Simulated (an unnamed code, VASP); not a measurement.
# One calculation of GaP, two programs

```xyz
6
Lattice="3.8933 0.0000 0.0000 0.0000 5.5060 0.0000 0.0000 0.0000 19.8933" Properties=species:S:1:pos:R:3 pbc="T T T"
Ga    0.9733    0.4889    8.3424
Ga    2.9200    3.6704    9.9468
Ga    0.9733    0.4889   11.5508
P     2.9200    4.8085    7.7909
P     0.9733    2.2528    9.9466
P     2.9200    4.8085   12.1025
```

Alike in both runs: functional PBE; k mesh 8 × 6 × 1; occupations fermi-dirac, width 0.02 eV; no spin polarisation.

The unnamed code relaxed the structure, and its values are those at the end. VASP's run is a single point on that final structure, the one shown.

```csv
,VASP,unnamed code
version,VASP 6.6.1,unnamed code
potentials or method,"VASP PAW PBE potentials, release 64 (Ga_d, P), cutoff 520 eV","all-electron LAPW, scalar-relativistic"
```

|  | VASP | unnamed code | unnamed code less VASP |
| --- | --- | --- | --- |
| rms of the force components (eV/Å) | 0.006 | 0.003 | -0.0027 |

The unnamed code ran all-electron here, and VASP with PAW potentials.

Cost of the runs:

|  | unnamed code | VASP |
| --- | --- | --- |
| wall time | 217 s | not given |
| run on | 2 threads | 1 core |
| processor | Intel Xeon Platinum 8488C (Sapphire Rapids) | Intel Xeon Platinum 8488C (Sapphire Rapids) |
| launch command | `dft run input.yaml --threads 2 --pin off --max-ram 4096MiB --backend cpu --events-out ev --progress --plain --runs-dir out` | `mpirun -np 1 vasp_std > vasp.out` |

Each time is that of a single run on a host shared with other jobs, which can slow it. The unnamed code's time covers its whole relaxation, of 2 steps. The unnamed code was a development build.
